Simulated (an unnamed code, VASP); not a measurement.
# Cu in VASP and in the unnamed code

File POSCAR:

```
Cu
1.0
    0.0000000000      1.7830713297      1.7830713297
    1.7830713297      0.0000000000      1.7830713297
    1.7830713297      1.7830713297      0.0000000000
Cu
1
Direct
    0.0000000000      0.0000000000      0.0000000000
```

Contents of INCAR.step1:

```
SYSTEM = Cu
PREC     = Accurate       ! precision mode
ENCUT    = 520            ! plane-wave cutoff, eV
EDIFF    = 1E-5           ! SCF threshold, eV
ISMEAR   = -1             ! smearing method
SIGMA    = 0.05           ! smearing width, eV
LREAL    = .FALSE.        ! projectors in reciprocal space
LASPH    = .TRUE.         ! aspherical terms in the spheres
NELM     = 120            ! most SCF steps
ALGO     = Normal         ! electronic algorithm
ISIF     = 2              ! what is computed and relaxed
LWAVE    = .TRUE.         ! write WAVECAR
LCHARG   = .FALSE.        ! write CHGCAR
NBANDS   = 12             ! bands
GGA      = PE             ! functional
GGA_COMPAT= .FALSE.
```

The input INCAR.step2:

```
SYSTEM = Cu
PREC     = Accurate       ! precision mode
ENCUT    = 520            ! plane-wave cutoff, eV
EDIFF    = 1E-6           ! SCF threshold, eV
ISMEAR   = -1             ! smearing method
SIGMA    = 0.05           ! smearing width, eV
LREAL    = .FALSE.        ! projectors in reciprocal space
LASPH    = .TRUE.         ! aspherical terms in the spheres
NELM     = 120            ! most SCF steps
ALGO     = Normal         ! electronic algorithm
ISIF     = 2              ! what is computed and relaxed
LWAVE    = .FALSE.        ! write WAVECAR
LCHARG   = .FALSE.        ! write CHGCAR
GGA      = PE             ! functional
LHFCALC  = .TRUE.         ! exact exchange
AEXX     = 0.25           ! exact-exchange fraction
PRECFOCK = Normal       
NBANDS   = 12             ! bands
ISTART   = 1            
GGA_COMPAT= .FALSE.
```

The input KPOINTS:

```
Automatic mesh
0
G
  8 8 8
  0 0 0
```

The input input:

```
crystal:
  lattice:
    - [0.0, 1.7830713297, 1.7830713297]
    - [1.7830713297, 0.0, 1.7830713297]
    - [1.7830713297, 1.7830713297, 0.0]
  atoms:
    - { symbol: Cu, position: [0.0, 0.0, 0.0] }
hamiltonian:
  xc: pbe0
  pseudopotentials: { kind: paw }
kpoints:
  mp_grid: { grid: [8, 8, 8] }
scf:
  occupations: { method: fermi_dirac, width: 0.05 }
output:
  forces: true
  stress: true
  eigenvalues: true
  write_density: true
  write_potential: true
  elf: true
  volumetric_format: npy
```

Alike in both runs: task single point; functional PBE0; k mesh 8 × 8 × 8; occupations fermi-dirac, width 0.05 eV; no spin polarisation.

```csv
,VASP,unnamed code
version,VASP 6.6.1,unnamed code
potentials or method,"VASP PAW PBE potentials, release 64 (Cu)",unnamed-code PAW
plane-wave cutoff (eV),520,420
valence electrons in the cell,11,19
```

|  | VASP | unnamed code | unnamed code less VASP |
| --- | --- | --- | --- |
| gap on the k mesh at the Fermi level (eV) | none | none | - |
| pressure (GPa) | 8.8 | 8.9 | +0.09 |

A gap of «none» marks a metal or a gap that the smearing closes. VASP's potentials hold 11 valence electrons a cell and the unnamed code's 19, so a difference there can come from the potentials and not from the codes.

The k mesh is coarse, so the values compare programs but aren't converged.

Run times:

- unnamed code: 14 s of wall time on 1 NVIDIA H100 GPU, with 2 threads of an AMD EPYC 7R13 (Zen 3).

Each run was timed once on a host shared with other jobs, which can slow it. A run may also have computed things that aren't shown. The unnamed code was a development build. These times show the scale of the cost.
